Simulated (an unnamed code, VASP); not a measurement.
## ZnSb: VASP beside the unnamed code

```xyz
2
Lattice="3.5760 0.0000 0.0000 0.0000 3.5760 0.0000 0.0000 0.0000 3.5760" Properties=species:S:1:pos:R:3 pbc="T T T"
Zn    1.7880    1.7880    1.7880
Sb    0.0000    0.0000    0.0000
```

Alike in both runs: task single point; functional LDA; k mesh 5 × 5 × 5; no spin polarisation.

```csv
,VASP,unnamed code
version,VASP 6.6.1,unnamed code
potentials or method,"VASP PAW LDA potentials, release 64 (Zn, Sb), cutoff 500 eV",PAW plane waves
occupations,"methfessel-paxton of order 1, width 0.0362 eV","cold, width 0.0362 eV"
valence electrons in the cell,17,27
```

```csv
,VASP,unnamed code,unnamed code less VASP
gap on the k mesh at the Fermi level (eV),none,none,-
pressure (GPa),-6.8,-6.9,-0.12
```

LDA's correlation is that of Perdew and Zunger in VASP and of Perdew and Wang (1992) in the unnamed code. A gap of «none» marks a metal or a gap that the smearing closes. VASP's potentials hold 17 valence electrons a cell and the unnamed code's 27, so a difference there can come from the potentials and not from the codes.

Neither program's run includes spin-orbit coupling.
